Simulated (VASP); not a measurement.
A run of VASP 6.6.1:

The input INCAR:

```
PREC = Accurate ; ENCUT = 520
EDIFF = 1E-7 ; ISMEAR = 0
SIGMA = 0.1 ; LREAL = F
LASPH = T ; NELM = 120
ALGO = Normal ; ISIF = 2
LWAVE = F ; LCHARG = F
LDIPOL = T ; IDIPOL = 3
DIPOL = 0.5 0.5 0.500 ; GGA = PE
IBRION = 2 ; NSW = 80
EDIFFG = -0.02 ; GGA_COMPAT = F
NELMIN = 4 ; NELMDL = -8
```

File KPOINTS:

```
regular mesh
0
Gamma
  15 15 1
```

Contents of POSCAR:

```
Cu
1.0
    2.5680103728      0.0000000000      0.0000000000
   -1.2840051864      2.2239622200      0.0000000000
    0.0000000000      0.0000000000     27.5805844729
Cu
7
Direct
    0.6666666667      0.3333333333      0.2719304229
    0.3333333333      0.6666666667      0.3479536153
    0.6666666667      0.3333333333      0.4239768076
    0.3333333333      0.6666666667      0.5000000000
    0.6666666667      0.3333333333      0.5760231924
    0.3333333333      0.6666666667      0.6520463847
    0.6666666667      0.3333333333      0.7280695771
```

Potentials or basis: VASP PAW PBE potentials, release 64 (Cu).

Launch:

```sh
$ cat potpaw_PBE.64/Cu/POTCAR > POTCAR
$ mpirun -np 1 vasp_std > vasp.out
```

Hardware: 1 thread of Oxide Virtual Turin-like Processor, on a shared host.

Task: How long does it take, and how much memory?

Result: Run time: 28 min on 1 thread of Oxide Virtual Turin-like Processor, with other jobs on the host, peak memory 0.31 GiB. Counts: scf iterations 86, k points 27, ion steps 8.
